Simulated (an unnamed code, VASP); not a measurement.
Two plane-wave programs on Ta2C

Contents of INCAR:

```
ALGO     = Normal         # electronic algorithm
EDIFF    = 1E-7           # SCF threshold, eV
ENCUT    = 520            # plane-wave cutoff, eV
GGA      = PS             # functional
ISIF     = 2              # what is computed and relaxed
ISMEAR   = 0              # smearing method
LASPH    = T              # aspherical terms in the spheres
LCHARG   = F              # write CHGCAR
LREAL    = F              # projectors in reciprocal space
LWAVE    = F              # write WAVECAR
NBANDS   = 20             # bands
NELM     = 80             # most SCF steps
PREC     = Accurate       # precision mode
SIGMA    = 0.1            # smearing width, eV
```

KPOINTS

```
k-points
0
Gamma
  4 4 2
```

Contents of POSCAR:

```
Ta2C
1.0
    3.1269953695      0.0278657459      0.0245225195
   -1.5393652409      2.6471422471     -0.0113915460
    0.0390541105      0.0015993642      4.9840500141
Ta C
2 1
Direct
    0.3181010407      0.6533369423      0.2528364193
    0.6458859567      0.2960974728      0.7394656542
    0.0036776188     -0.0083256325     -0.0027342063
```

Input for the unnamed code:

```yaml
crystal:
  lattice:
    - [3.1269953695, 0.0278657459, 0.0245225195]
    - [-1.5393652409, 2.6471422471, -0.011391546]
    - [0.0390541105, 0.0015993642, 4.9840500141]
  atoms:
    - { symbol: Ta, position: [0.3181010407, 0.6533369423, 0.2528364193] }
    - { symbol: Ta, position: [0.6458859567, 0.2960974728, 0.7394656542] }
    - { symbol: C, position: [0.0036776188, -0.0083256325, -0.0027342063] }
basis:
  ecutwfc: 420
kpoints:
  mp_grid: { grid: [4, 4, 2] }
hamiltonian:
  xc: pbesol
scf:
  occupations: { method: gaussian, width: 0.1 }
output:
  forces: true
  stress: true
  eigenvalues: true
```

Change from the starting cell: kmesh displaced: [4, 4, 2] Gamma-centred.

Alike in both runs: task single point; functional PBEsol; k mesh 4 × 4 × 2; occupations gaussian, width 0.1 eV; no spin polarisation.

```csv
,VASP,unnamed code
version,VASP 6.6.1,unnamed code
potentials or method,"VASP PAW PBE potentials, release 64 (Ta_pv, C), cutoff 520 eV","scalar-relativistic, plane waves, PAW"
valence electrons in the cell,26,30
```

```tsv
	VASP	unnamed code	unnamed code less VASP
gap on the k mesh at the Fermi level (eV)	none	none	-
pressure (GPa)	-5.3	-5.8	-0.45
traceless stress, the component that is largest in VASP (GPa)	5.24	5.25	+0.012
rms of the force components (eV/Å)	0.578	0.588	+0.0100
```

VASP's potentials were made for PBE, not for PBEsol. Atom by atom the forces differ by 0.021 eV/Å (rms over components). A gap of «none» marks a metal or a gap that the smearing closes. VASP's potentials hold 26 valence electrons a cell and the unnamed code's 30, so a difference there can come from the potentials and not from the codes.

The k mesh is coarse, so the values compare programs but aren't converged. Neither program's run includes spin-orbit coupling.
